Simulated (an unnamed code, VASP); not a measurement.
SnTe in VASP and in the unnamed code

```
Sn Te
1.0
     0.00000    3.12602    3.12602
     3.12602    0.00000    3.12602
     3.12602    3.12602    0.00000
Sn Te
1 1
Direct
  0.00861 0.99139 0.99139
  0.49199 0.50801 0.50801
```

Change from the starting cell: mode 1 frozen in at -0.055 Å, equal normal strain along x, y and z -0.0250.

Alike in both runs: task single point; functional PBE; k mesh 10 × 10 × 10; occupations gaussian, width 0.03 eV; no spin polarisation.

```csv
,VASP,unnamed code
version,VASP 6.6.1,unnamed code
potentials or method,"VASP PAW PBE potentials, release 64 (Sn_d, Te)","scalar-relativistic, plane waves, PAW"
plane-wave cutoff (eV),520,420
valence electrons in the cell,20,30
```

|  | VASP | unnamed code | unnamed code less VASP |
| --- | --- | --- | --- |
| gap on the k mesh at the Fermi level (eV) | 0.31 | 0.30 | -0.005 |
| least direct gap on the mesh (eV) | 0.31 | 0.30 | -0.005 |
| pressure (GPa) | 3.7 | 3.7 | +0.02 |
| traceless stress, the component that is largest in VASP (GPa) | 0.23 | 0.23 | -0.004 |
| rms of the force components (eV/Å) | 0.046 | 0.044 | -0.0025 |

Atom by atom the forces differ by 0.002 eV/Å (rms over components). VASP's potentials hold 20 valence electrons a cell and the unnamed code's 30, so a difference there can come from the potentials and not from the codes.

Spin-orbit coupling is off throughout.

Time and hardware:

- unnamed code: 13 s of wall time on 1 thread of an Arm Neoverse V1, started by `dft run input.yaml --threads 1 --pin off --max-ram 2048MiB --backend cpu --events-out ev --progress --plain --runs-dir out`.

Each time is that of a single run on a shared host, so it is rough. A run may also have computed things that aren't shown. The unnamed code was a development build. These times show the scale of the cost.
